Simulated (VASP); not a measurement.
# CoSiGe3 (P6/mmm) in VASP: notebook

Runs on CoSiGe3. Level: PBE. Tasks: relaxation of cell and atoms, single point.

Program: VASP 6.6.1. These are calculated values, not measurements. Logs are shortened: lines on timing, memory, paths and dates and some standing lists are left out, and cuts for length are marked.

**1. The cell of the first run**

The structure is hexagonal, space group P6/mmm (No. 191). The conventional cell has a = 3.856 Å, b = 3.856 Å, c = 7.885 Å, α = 90.00°, β = 90.00°, γ = 120.00°. Co (site symmetry 6/mmm) has 6 Ge at 1.93 Å within 2.6 Å. Si (site symmetry 6/mmm) has 6 Si at 3.86 Å and 2 Co at 3.94 Å and 24 Ge at 4.39 to 5.17 Å within 5.2 Å. Within 2.6 Å of Ge (site symmetry mmm) lie 4 Ge at 1.93 Å and 2 Co at 1.93 Å.

The cell was built from a structure type or drawn by symmetry, and may not be a known phase.

**2. Relaxation of cell and atoms, PBE, collinear spin, ferromagnetic start**

File INCAR:

```
SYSTEM = CoSiGe3
PREC = Accurate
ENCUT = 600
EDIFF = 1E-7
ISMEAR = 0
SIGMA = 0.1
LREAL = .False.
LASPH = .True.
NELM = 150
ALGO = Normal
ISIF = 3
LWAVE = .False.
LCHARG = .False.
ISPIN = 2
MAGMOM = 3 0 0 0 0
LORBIT = 11
LMAXMIX = 4
GGA = PE
IBRION = 2
NSW = 90
EDIFFG = -0.04
```

File KPOINTS:

```
Automatic mesh
0
Gamma
  6 6 2
  0 0 0
```

File POSCAR:

```
CoSiGe3
1.0
    3.8561888500      0.0000000000      0.0000000000
   -1.9280944200      3.3395575000      0.0000000000
    0.0000000000      0.0000000000      7.8854963500
Co Si Ge
1 1 3
Direct
    0.0000000000      0.0000000000      0.0000000000
    0.0000000000      0.0000000000      0.5000000000
    0.5000000000      0.0000000000      0.0000000000
    0.0000000000      0.5000000000      0.0000000000
    0.5000000000      0.5000000000      0.0000000000
```

Potentials or basis: VASP PAW PBE potentials, release 64 (Co, Si, Ge_d).

The run is started by

```console
$ cat potpaw_PBE.64/Co/POTCAR potpaw_PBE.64/Si/POTCAR potpaw_PBE.64/Ge_d/POTCAR > POTCAR
$ mpirun -np 1 vasp_std > vasp.out
```

OUTCAR:

```text
SYSTEM = CoSiGe3
   PREC = Accurate
   ENCUT = 600
   EDIFF = 1E-7
   ISMEAR = 0
   LREAL = .False.
   LASPH = .True.
   NELM = 150
   ISIF = 3
   ISPIN = 2
   LORBIT = 11
   GGA = PE
   IBRION = 2
   NSW = 90
   EDIFFG = -0.04

 ion  position               nearest neighbor table
   1  0.000  0.000  0.000-   4 1.93   4 1.93   5 1.93   5 1.93   3 1.93   3 1.93
   2  0.000  0.000  0.500-
   3  0.500  0.000  0.000-   5 1.93   5 1.93   4 1.93   4 1.93   1 1.93   1 1.93
   4  0.000  0.500  0.000-   1 1.93   1 1.93   3 1.93   3 1.93   5 1.93   5 1.93
   5  0.500  0.500  0.000-   3 1.93   3 1.93   1 1.93   1 1.93   4 1.93   4 1.93

  LATTYP: Found a hexagonal cell.
 ALAT       =     3.8561888500
 C/A-ratio  =     2.0448937168

  Lattice vectors:

 A1 = (   3.8561888500,   0.0000000000,   0.0000000000)
 A2 = (  -1.9280944200,   3.3395575000,   0.0000000000)
 A3 = (   0.0000000000,   0.0000000000,   7.8854963500)

Analysis of symmetry for initial positions (statically):
=====================================================================
 Subroutine PRICEL returns:
 Original cell was already a primitive cell.

 Routine SETGRP: Setting up the symmetry group for a
 hexagonal supercell.

 Subroutine GETGRP returns: Found 24 space group operations
 (whereof 24 operations were pure point group operations)
 out of a pool of 24 trial point group operations.

The static configuration has the point symmetry D_6h.

Analysis of symmetry for dynamics (positions and initial velocities):
=====================================================================
 Subroutine PRICEL returns:
 Original cell was already a primitive cell.

 Routine SETGRP: Setting up the symmetry group for a
 hexagonal supercell.

 Subroutine GETGRP returns: Found 24 space group operations
 (whereof 24 operations were pure point group operations)
 out of a pool of 24 trial point group operations.

The dynamic configuration has the point symmetry D_6h.

Analysis of structural, dynamic, and magnetic symmetry:
=====================================================================
 Subroutine PRICEL returns:
 Original cell was already a primitive cell.

 Routine SETGRP: Setting up the symmetry group for a
 hexagonal supercell.

 Subroutine GETGRP returns: Found 24 space group operations
 (whereof 24 operations were pure point group operations)
 out of a pool of 24 trial point group operations.

The overall configuration has the point symmetry D_6h.

 Subroutine INISYM returns: Found 24 space group operations
 (whereof 24 operations are pure point group operations),
 and found     1 'primitive' translations

----------------------------------------------------------------------------------------

                                     Primitive cell

  volume of cell :     101.5491

  direct lattice vectors                    reciprocal lattice vectors
     3.856188850  0.000000000  0.000000000     0.259323399  0.149720434  0.000000000
    -1.928094420  3.339557500  0.000000000     0.000000000  0.299440869  0.000000000
     0.000000000  0.000000000  7.885496350     0.000000000  0.000000000  0.126815099

  length of vectors
     3.856188850  3.856188842  7.885496350     0.299440868  0.299440869  0.126815099

  position of ions in fractional coordinates (direct lattice)
     0.000000000  0.000000000  0.000000000
     0.000000000  0.000000000  0.500000000
     0.500000000  0.000000000  0.000000000
     0.000000000  0.500000000  0.000000000
     0.500000000  0.500000000  0.000000000

  ion indices of the primitive-cell ions
   primitive index   ion index
                 1           1
                 2           2
                 3           3
                 4           4
                 5           5

----------------------------------------------------------------------------------------

 KPOINTS: Automatic mesh

Automatic generation of k-mesh.
 Grid dimensions read from file:
 generate k-points for:    6    6    2

 Generating k-lattice:

  Cartesian coordinates                     Fractional coordinates (reciprocal lattice)
     0.043220567  0.024953406  0.000000000     0.166666667  0.000000000  0.000000000
     0.000000000  0.049906812  0.000000000     0.000000000  0.166666667  0.000000000
     0.000000000  0.000000000  0.063407549     0.000000000  0.000000000  0.500000000

  Length of vectors
     0.049906811  0.049906812  0.063407549

  Shift w.r.t. Gamma in fractional coordinates (k-lattice)
     0.000000000  0.000000000  0.000000000

 Subroutine IBZKPT returns following result:
 ===========================================

 Found     14 irreducible k-points:

 Following reciprocal coordinates:
            Coordinates               Weight
  0.000000  0.000000  0.000000      1.000000
  0.166667  0.000000  0.000000      6.000000
  0.333333 -0.000000  0.000000      6.000000
  0.500000 -0.000000  0.000000      3.000000
  0.166667  0.166667  0.000000      6.000000
  0.333333  0.166667  0.000000     12.000000
  0.333333  0.333333  0.000000      2.000000
  0.000000  0.000000  0.500000      1.000000
  0.166667  0.000000  0.500000      6.000000
  0.333333 -0.000000  0.500000      6.000000
  0.500000 -0.000000  0.500000      3.000000
  0.166667  0.166667  0.500000      6.000000
  0.333333  0.166667  0.500000     12.000000
  0.333333  0.333333  0.500000      2.000000
   k-points           NKPTS =     14   k-points in BZ     NKDIM =     14   number of bands    NBANDS=     35
   number of dos      NEDOS =    301   number of ions     NIONS =      5
   total plane-waves  NPLWV =  65536
   dimension x,y,z NGX =    32 NGY =   32 NGZ =   64
   dimension x,y,z NGXF=    64 NGYF=   64 NGZF=  128
   ions per type =               1   1   3
   NGX,Y,Z   is equivalent  to a cutoff of  13.80, 13.80, 13.49 a.u.
   NGXF,Y,Z  is equivalent  to a cutoff of  27.59, 27.59, 26.99 a.u.
 SYSTEM =  CoSiGe3
   PREC   = accura    normal or accurate (medium, high low for compatibility)
   ISTART =      0    job   : 0-new  1-cont  2-samecut
   ICHARG =      2    charge: 1-file 2-atom 10-const
   ISPIN  =      2    spin polarized calculation?
   LNONCOLLINEAR =      F non collinear calculations
   LSORBIT =      F    spin-orbit coupling
   LASPH  =      T    aspherical Exc in radial PAW
   ENCUT  =  600.0 eV  44.10 Ry    6.64 a.u.   7.70  7.70 15.75*2*pi/ulx,y,z
   NELM   =    150;   NELMIN=  2; NELMDL= -5     # of ELM steps
   EDIFF  = 0.1E-06   stopping-criterion for ELM
   LREAL  =      F    real-space projection
   EDIFFG = -.4E-01   stopping-criterion for IOM
   NSW    =     90    number of steps for IOM
   IBRION =      2    ionic relax: 0-MD 1-quasi-New 2-CG
   NFREE  =      1    steps in history (QN), initial steepest desc. (CG)
   ISIF   =      3    stress and relaxation
   ISYM   =      2    0-nonsym 1-usesym 2-fastsym
   POTIM  = 0.5000    time-step for ionic-motion
   TEBEG  =    0.0;   TEEND  =   0.0 temperature during run
   PSTRESS=    0.0 pullay stress
   NELECT =      55.0000    total number of electrons
   NUPDOWN=      -1.0000    fix difference up-down
   EMIN   =  10.00;   EMAX   =-10.00  energy-range for DOS
   EFERMI =   0.00;   METHOD = LEGACY
   ISMEAR =     0;   SIGMA  =   0.10  broadening in eV -4-tet -1-fermi 0-gaus
   EFERMI_NEDOS =   21; number of points for ismear=-14 and -15
   IALGO  =     38    algorithm
   IMIX   =      4    mixing-type and parameters
     AMIX     =   0.40;   BMIX     =  1.00
     AMIX_MAG =   1.60;   BMIX_MAG =  1.00
  volume/ion in A,a.u.               =      20.31       137.06
  Fermi-wavevector in a.u.,A,eV,Ry     =   1.334454  2.521753 24.228816  1.780768
  Thomas-Fermi vector in A             =   2.463234
   LORBIT       =     11    0 simple, 1 ext, 2 COOP (PROOUT), +10 PAW based schemes
   GGA     = PE    functional components
   LHFCALC =     F    Hartree Fock is set to
   AEXX    =    0.0000 exact exchange contribution
   IVDW    =     0    specifies the selected vdW correction
   LEPSILON=     F    determine dielectric tensor
   LRPA    =     F    only Hartree local field effects (RPA)
 conjugate gradient relaxation of ions
 spin polarized calculation
 Gauss-broadening in eV      SIGMA  =   0.10
  energy-cutoff  :      600.00
  volume of cell :      101.55
 maximum number of plane-waves:      3404
 NGX is ok and might be reduce to    32
   NGX = 15   NGY = 15   NGZ = 31

--------------------------------------- Ionic step        1  -------------------------------------------

 number of electron      55.0000005 magnetization       0.0048668

 number of electron      55.0000005 magnetization      -0.0041241

 Free energy of the ion-electron system (eV)
  ---------------------------------------------------
  ext. energy  EPLUGINS =         0.00000000
  ---------------------------------------------------
  free energy    TOTEN  =         2.01871898 eV

  energy without entropy =        2.03567281  energy(sigma->0) =        2.02719590

------------------------ aborting loop because EDIFF is reached ----------------------------------------

  FORCE on cell =-STRESS in cart. coord.  units (eV):
  Direction    XX          YY          ZZ          XY          YZ          ZX
  --------------------------------------------------------------------------------------
  -------------------------------------------------------------------------------------
  Total      113.4618961    113.4618957     -1.3979309      0.0000002     -0.0000000      0.0000000
  in kB     1790.1291486   1790.1291422    -22.0556583      0.0000027     -0.0000000      0.0000000
  external PRESSURE =    1186.0675442 kB  Pullay stress =       0.0000000 kB
[... 28 lines left out ...]
 number of electron      55.0000315 magnetization       0.0222291

 number of electron      55.0000277 magnetization      -4.7637421

------------------------ aborting loop EDIFF was not reached (unconverged)  ----------------------------

  FORCE on cell =-STRESS in cart. coord.  units (eV):
  Direction    XX          YY          ZZ          XY          YZ          ZX
  --------------------------------------------------------------------------------------
  -------------------------------------------------------------------------------------
  Total     -267.0341135   -267.0341116    -44.9243330     -0.0000008      0.0000000     -0.0000000
  in kB     -973.2808790   -973.2808720   -163.7393578     -0.0000030      0.0000000     -0.0000000
  external PRESSURE =    -703.4337029 kB  Pullay stress =       0.0000000 kB
[... 3290 lines left out ...]
     34      34.2264      0.00000
     35      34.3510      0.00000

[... ionic steps 4 to 22 ...]

--------------------------------------- Ionic step       23  -------------------------------------------

 number of electron      54.9999909 magnetization      -0.0000023

 number of electron      54.9999909 magnetization       0.0000022
[... 1155 lines left out ...]
 number of electron      54.9999876 magnetization      -0.0000014

 number of electron      54.9999876 magnetization       0.0000016

 Free energy of the ion-electron system (eV)
  ---------------------------------------------------
  ext. energy  EPLUGINS =         0.00000000
  ---------------------------------------------------
  free energy    TOTEN  =       -23.09869727 eV

  energy without entropy =      -23.08275245  energy(sigma->0) =      -23.09072486

 E-fermi :   5.1309     XC(G=0): -10.0377

 val. band max:        5.0830339808   @ k =   0.3333   0.1667   0.0000
 cond. band min:       5.2109864941   @ k =   0.1667   0.1667   0.0000
 fundamental gap:      0.1279525134
 Fermi energy:         5.1308536002
[... 870 lines left out ...]
     27       4.7480      1.00000
     28       4.8148      1.00000
     29       5.4343
```

Wall time 67 min (1 thread of Intel Xeon 6975P-C (Granite Rapids), shared host); peak memory 0.4 GiB.

Results:

```yaml
Free_energy: -23.0987 eV
Relaxed_volume: 21.09 Å³/atom
Relaxed_cell: a = 5.337 Å, b = 5.337 Å, c = 4.274 Å, α = 90.00°, β = 90.00°, γ = 120.00°
Space_group_after_relaxing_to_0.1_Å: P6/mmm (No. 191)
Pressure_after_relaxing: 0.1 GPa
Net_moment: 0.00 μB per cell
Valence_electrons_inside_the_program's_atomic_spheres: Co 8.45; Si 1.61; Ge 12.22
```

Final structure:
```cif
data_structure
_symmetry_space_group_name_H-M 'P 1'
_symmetry_Int_Tables_number 1
_cell_length_a 5.3372
_cell_length_b 5.3372
_cell_length_c 4.2744
_cell_angle_alpha 90.000
_cell_angle_beta 90.000
_cell_angle_gamma 120.000
_cell_volume 105.45
loop_
_atom_site_label
_atom_site_type_symbol
_atom_site_fract_x
_atom_site_fract_y
_atom_site_fract_z
_atom_site_occupancy
Co1 Co 0.00000 0.00000 0.00000 1
Si1 Si 0.00000 0.00000 0.50000 1
Ge1 Ge 0.50000 0.00000 0.00000 1
Ge2 Ge 0.00000 0.50000 0.00000 1
Ge3 Ge 0.50000 0.50000 0.00000 1
```

Caveat: the k points lie up to 0.73 Å⁻¹ apart in the final cell; a cell axis changed by over 15 % at a fixed basis, so the end point is rough.

**3. Single point, PBE**

This run uses another cell than the first one, of 21.13 Å³/atom.

File INCAR:

```
  ALGO = Normal
  EDIFF = 1E-6
  ENCUT = 520
  GGA = PE
  ISIF = 2
  ISMEAR = 0
  LASPH = T
  LCHARG = F
  LREAL = F
  LWAVE = F
  NBANDS = 36
  NELM = 60
  PREC = Accurate
  SIGMA = 0.1
```

File KPOINTS:

```
k-points
0
Gamma
  6 6 4
```

Edit POSCAR of step 2 so:

```diff
@@ -2,5 +2,5 @@
 1.0
-    3.8561888500      0.0000000000      0.0000000000
-   -1.9280944200      3.3395575000      0.0000000000
-    0.0000000000      0.0000000000      7.8854963500
+    5.3338377047      0.0000000000      0.0000000000
+   -2.6669188523      4.6192389520      0.0000000000
+    0.0000000000      0.0000000000      4.2878624989
 Co Si Ge
```

Potentials or basis: VASP PAW PBE potentials, release 64 (Co, Si, Ge_d).

The run is started by

```console
$ cat potpaw_PBE.64/Co/POTCAR potpaw_PBE.64/Si/POTCAR potpaw_PBE.64/Ge_d/POTCAR > POTCAR
$ mpirun -np 1 vasp_std > vasp.out
```

OUTCAR:

```text
EDIFF = 1E-6
   ENCUT = 520
   GGA = PE
   ISIF = 2
   ISMEAR = 0
   LASPH = T
   LREAL = F
   NELM = 60
   PREC = Accurate

 ion  position               nearest neighbor table
   1  0.000  0.000  0.000-   2 2.14   2 2.14   3 2.67   3 2.67   4 2.67   4 2.67   5 2.67   5 2.67

   2  0.000  0.000  0.500-   1 2.14   1 2.14
   3  0.500  0.000  0.000-   1 2.67   1 2.67   5 2.67   5 2.67   4 2.67   4 2.67
   4  0.000  0.500  0.000-   5 2.67   5 2.67   1 2.67   1 2.67   3 2.67   3 2.67
[... 1019 lines left out ...]
  --------------------------------------------------------------------------------------
  -------------------------------------------------------------------------------------
  Total        0.0410332      0.0410332      0.1035299      0.0000000     -0.0000000     -0.0000000
  in kB        0.6222928      0.6222928      1.5700934      0.0000000     -0.0000000     -0.0000000
  external PRESSURE =       0.9382263 kB  Pullay stress =       0.0000000 kB

 VOLUME and BASIS-vectors are now :
 -----------------------------------------------------------------------------
  energy-cutoff  :      520.00
  volume of cell :      105.65
      direct lattice vectors                 reciprocal lattice vectors
     5.333837705  0.000000000  0.000000000     0.187482270  0.108242939  0.000000000
    -2.666918852  4.619238952  0.000000000     0.000000000  0.216485878  0.000000000
     0.000000000  0.000000000  4.287862499     0.000000000  0.000000000  0.233216434

 POSITION                                       TOTAL-FORCE (eV/Angst)
 -----------------------------------------------------------------------------------
      0.00000      0.00000      0.00000        -0.000000      0.000000      0.000000
      0.00000      0.00000      2.14393        -0.000000      0.000000      0.000000
      2.66692      0.00000      0.00000        -0.000000      0.000000      0.000000
     -1.33346      2.30962      0.00000        -0.000000      0.000000      0.000000
      1.33346      2.30962      0.00000         0.000000      0.000000      0.000000
 -----------------------------------------------------------------------------------
    total drift:                               -0.000000      0.000000     -0.000000

  FREE ENERGIE OF THE ION-ELECTRON SYSTEM (eV)
  ---------------------------------------------------
  free  energy   TOTEN  =       -23.2774693373 eV

  energy  without entropy=      -23.2560146817  energy(sigma->0) =      -23.26674201
```

stdout:

```text
POSCAR found type information on POSCAR CoSiGe
 POSCAR found :  3 types and       5 ions
 scaLAPACK will be used
 LDA part: xc-table for (Slater+PW92), standard interpolation
 POSCAR, INCAR and KPOINTS ok, starting setup
 FFT: planning ... GRIDC
 FFT: planning ... GRID_SOFT
 FFT: planning ... GRID
 WAVECAR not read
 entering main loop
```

Run time: 75 s. Hardware: 1 thread of Intel Xeon 8259CL, shared host; peak memory 0.25 GiB.

What came out:

```yaml
Free_energy: -23.2775 eV
Pressure: 0.1 GPa
Band_gap_on_the_k_mesh: zero (an odd number of electrons rules out a gap without spin polarisation)
```

Caveat: the k points lie up to 0.37 Å⁻¹ apart, too coarse for converged energies and pressures of a metal; the run has no spin polarisation.

**4. Single point, PBE, collinear spin, ferromagnetic start**

File INCAR:

```
PREC = Accurate ; ENCUT = 520
EDIFF = 1E-7 ; ISMEAR = 0
SIGMA = 0.1 ; LREAL = False
LASPH = True ; NELM = 150
ALGO = Normal ; ISIF = 2
LWAVE = False ; LCHARG = False
ISPIN = 2 ; MAGMOM = 3 0 0 0 0
LORBIT = 11 ; LMAXMIX = 4
GGA = PE ; NBANDS = 40
```

File KPOINTS:

```
Automatic mesh
0
Gamma
  6 6 2
```

Edit POSCAR of step 3 so:

```diff
@@ -2,5 +2,5 @@
 1.0
-    5.3338377047      0.0000000000      0.0000000000
-   -2.6669188523      4.6192389520      0.0000000000
-    0.0000000000      0.0000000000      4.2878624989
+    3.8561888500      0.0000000000      0.0000000000
+   -1.9280944200      3.3395575000      0.0000000000
+    0.0000000000      0.0000000000      7.8854963500
 Co Si Ge
```

The run is started by

```console
$ cat potpaw_PBE.64/Co/POTCAR potpaw_PBE.64/Si/POTCAR potpaw_PBE.64/Ge_d/POTCAR > POTCAR
$ mpirun -np 1 vasp_std > vasp.out
```

It took 6.3 min on 1 thread of Intel Xeon 8259CL, shared host; peak memory 0.31 GiB.

The run converged. Its results:

| Quantity | Value |
| --- | --- |
| Free energy | 2.0198 eV |
| Pressure | 118.6 GPa |
| Net moment | 0.00 μB per cell |
| Valence electrons inside the program's atomic spheres | Co 10.44; Si 1.44; Ge 14.12 |

Stress tensor (GPa, compression positive):
```
179.04   0.00   0.00
  0.00 179.04   0.00
  0.00   0.00  -2.20
```

Levels at points of the mesh, in eV from the Fermi level:
Spin up:
```
           k point  band 25  band 26  band 27  band 28  band 29  band 30
(0.00, 0.00, 0.00)    -3.26    -2.64    -0.58     2.14     2.14     2.77
(0.50, 0.00, 0.00)    -2.57    -2.25    -1.67    -0.60     0.72     1.71
(0.00, 0.00, 0.50)    -3.26    -3.01    -0.67     2.15     2.15     2.77
(0.50, 0.00, 0.50)    -2.63    -2.37    -1.68    -0.37     0.65     1.68
```
Spin down:
| k point | band 23 | band 24 | band 25 | band 26 | band 27 | band 28 | band 29 | band 30 | band 31 | band 32 |
| --- | --- | --- | --- | --- | --- | --- | --- | --- | --- | --- |
| (0.00, 0.00, 0.00) | -5.64 | -3.26 | -3.26 | -2.64 | -0.58 | 2.14 | 2.14 | 2.77 | 2.77 | 3.03 |
| (0.50, 0.00, 0.00) | -3.83 | -3.50 | -2.57 | -2.25 | -1.67 | -0.60 | 0.71 | 1.71 | 4.32 | 4.46 |
| (0.00, 0.00, 0.50) | -5.64 | -3.26 | -3.26 | -3.01 | -0.67 | 2.15 | 2.15 | 2.76 | 2.76 | 4.03 |
| (0.50, 0.00, 0.50) | -3.84 | -3.25 | -2.63 | -2.37 | -1.68 | -0.37 | 0.65 | 1.67 | 3.21 | 4.15 |

Caveat: the k points lie up to 0.40 Å⁻¹ apart.

(Part 1 of 2 ends here.)
